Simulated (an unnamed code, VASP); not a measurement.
## CaF2: VASP beside the unnamed code

```xyz
3
Lattice="0.0000 2.9497 2.9497 2.9497 0.0000 2.9497 2.9497 2.9497 0.0000" Properties=species:S:1:pos:R:3 pbc="T T T"
Ca    0.0000    0.0000    0.0000
F     1.4749    1.4749    1.4749
F     4.4246    4.4246    4.4246
```

Change from the starting cell: strain +0.080 along x and y, +0.080 along z, atoms carried along.

Alike in both runs: task single point; functional PBE; k mesh 8 × 8 × 8; occupations gaussian, width 0.05 eV; no spin polarisation.

```csv
,VASP,unnamed code
version,VASP 6.6.1,unnamed code
potentials or method,"VASP PAW PBE potentials, release 64 (Ca_sv, F), cutoff 600 eV","scalar-relativistic, plane waves, PAW"
valence electrons in the cell,24,24
```

|  | VASP | unnamed code | unnamed code less VASP |
| --- | --- | --- | --- |
| gap on the k mesh at the Fermi level (eV) | 6.03 | 6.04 | +0.013 |
| least direct gap on the mesh (eV) | 6.24 | 6.25 | +0.013 |
| pressure (GPa) | -10.1 | -10.1 | +0.07 |

With one functional, cell and mesh, what is left measures potentials, basis and numerics.

Run times:

- unnamed code: 2.5 s of wall time on 1 thread (processor not recorded), started by `dft run input.yaml --threads 1 --pin off --max-ram 1228MiB --backend cpu --events-out ev --progress --plain --runs-dir out`.

Each time is that of a single run on a host shared with other jobs, which can slow it. A run may also have computed things that aren't shown. The unnamed code was a development build.
